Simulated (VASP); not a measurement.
A run of VASP 6.6.1 is set up as follows.

Contents of INCAR:

```
SYSTEM = Ag2IBr
ALGO = Normal ; EDIFF = 1E-6
ENCUT = 500 ; GGA = PE
GGA_COMPAT = .False. ; ISIF = 2
ISMEAR = 0 ; LASPH = .True.
LCHARG = .True. ; LELF = .True.
LREAL = .False. ; LVHAR = .True.
LWAVE = .False. ; NBANDS = 26
NELM = 120 ; PREC = Accurate
SIGMA = 0.01
```

File KPOINTS:

```
k-points
0
Gamma
  4 4 4
  0 0 0
```

POSCAR

```
Ag2IBr
1.0
    4.2407943785      0.0000000000      0.0000000000
    0.0000000000      4.2407943785      0.0000000000
    0.0000000000      0.0000000000      5.9056360606
Br Ag I
1 2 1
Direct
    0.0000000000      0.0000000000      0.0000000000
    0.0000000000      0.0000000000      0.5000000000
    0.5000000000      0.5000000000      0.0000000000
    0.5000000000      0.5000000000      0.5000000000
```

Potentials or basis: VASP PAW PBE potentials, release 64 (Br, Ag, I).

Run with:

```bash
$ cat potpaw_PBE.64/Br/POTCAR potpaw_PBE.64/Ag/POTCAR potpaw_PBE.64/I/POTCAR > POTCAR
$ mpirun -np 1 vasp_std > vasp.out
```

(1) Predict the pressure.

(2) Predict the band gap on the k mesh.

## Answers

(1) 0.9 GPa.

(2) 0.53 eV (least direct gap 2.32 eV).

Caveat: semilocal functionals underestimate gaps, and a narrow one can read as zero; spin-orbit coupling is left out, which moves the levels of the heavy elements.

The PBE single point behind this (4 atoms in its input) took 60 s of wall time on one MPI rank of Intel Xeon (Emerald Rapids). The host was shared, so the time is rough.
